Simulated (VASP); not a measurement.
Here is a VASP 6.6.1 calculation.

Contents of INCAR:

```
ALGO = Normal
EDIFF = 1E-7
EDIFFG = -0.04
ENCUT = 1340
GGA = PE
GGA_COMPAT = False
IBRION = 2
ISIF = 3
ISMEAR = 0
LASPH = True
LCHARG = False
LREAL = False
LWAVE = False
NELM = 120
NELMIN = 4
NSW = 90
PREC = Accurate
SIGMA = 0.1
```

File KPOINTS:

```
k-points
0
Gamma
  4 6 4
```

POSCAR

```
Al3SiNO
1.0
    5.4308005303      0.0000000000      0.0000000000
    0.0000000000      2.7416775962      0.0000000000
   -2.5278997325      0.0000000000      6.3736864304
Al Si N O
3 1 1 1
Direct
    0.6659769185      0.0000000000      0.9071010358
    0.3340230815      0.0000000000      0.0928989642
    0.5000000000      0.5000000000      0.5000000000
    0.0000000000      0.5000000000      0.5000000000
    0.5000000000      0.5000000000      0.0000000000
    0.0000000000      0.0000000000      0.0000000000
```

Potentials or basis: VASP PAW PBE potentials, release 64 (Al, Si, N_h, O_h).

The run is started by

```console
$ cat potpaw_PBE.64/Al/POTCAR potpaw_PBE.64/Si/POTCAR potpaw_PBE.64/N_h/POTCAR potpaw_PBE.64/O_h/POTCAR > POTCAR
$ mpirun -np 1 vasp_std > vasp.out
```

Question: Estimate the relaxed cell.

Answer: a = 5.348 Å, b = 2.811 Å, c = 7.748 Å, α = 90.00°, β = 131.07°, γ = 90.00°.

Question: Predict the band gap on the k mesh.

Answer: Zero (bands 12 and 13 overlap by 1.34 eV).

Step by step:
```
step  energy change (eV)  largest force (eV/Å)  pressure (GPa)  volume (Å³)
   1              0.0000                0.1236            0.69        94.90
   3             -0.0741                0.6018            0.40        95.57
   5             -0.0843                0.2768           -0.57        95.97
   7             -0.0976                0.1376           -0.35        94.95
   9             -0.1003                0.0123            0.52        94.04
  11             -0.1086                0.0380            0.57        93.69
  13             -0.1551                0.1470            0.63        91.90
  15              0.0042                0.2718            4.23        80.96
  17             -0.1985                0.3312            2.53        84.54
  19             -0.2209                0.3499            2.26        85.55
  21             -0.2291                0.2680            1.65        86.13
  23             -0.2325                0.1900            1.07        86.34
  25             -0.2460                0.1389           -0.07        87.62
  27             -0.2484                0.0735           -0.28        87.91
  29             -0.2520                0.0055            0.12        87.72
  31             -0.2537                0.1099            0.18        87.77
  33             -0.2545                0.2867           -1.05        88.98
  35             -0.2574                0.1787           -0.51        88.44
  37             -0.2613                0.1272           -0.14        88.57
  39             -0.2626                0.0871            0.01        88.60
  41             -0.2646                0.0619            0.12        88.58
  43             -0.2663                0.0727           -0.47        88.77
  45             -0.2679                0.0768           -0.29        88.49
  47             -0.2688                0.1021           -0.07        88.24
  49             -0.2711                0.0665            0.34        87.76
  50             -0.2733                0.0268            0.07        87.82
```

Caveat: the k points lie up to 0.37 Å⁻¹ apart in the final cell, too coarse for converged energies and pressures of a metal.

Timing: the PBE cell relaxation behind this (6 atoms in its input) took 2.1 h on one MPI rank of AMD EPYC 7R13 (Zen 3). The host was shared with other jobs.
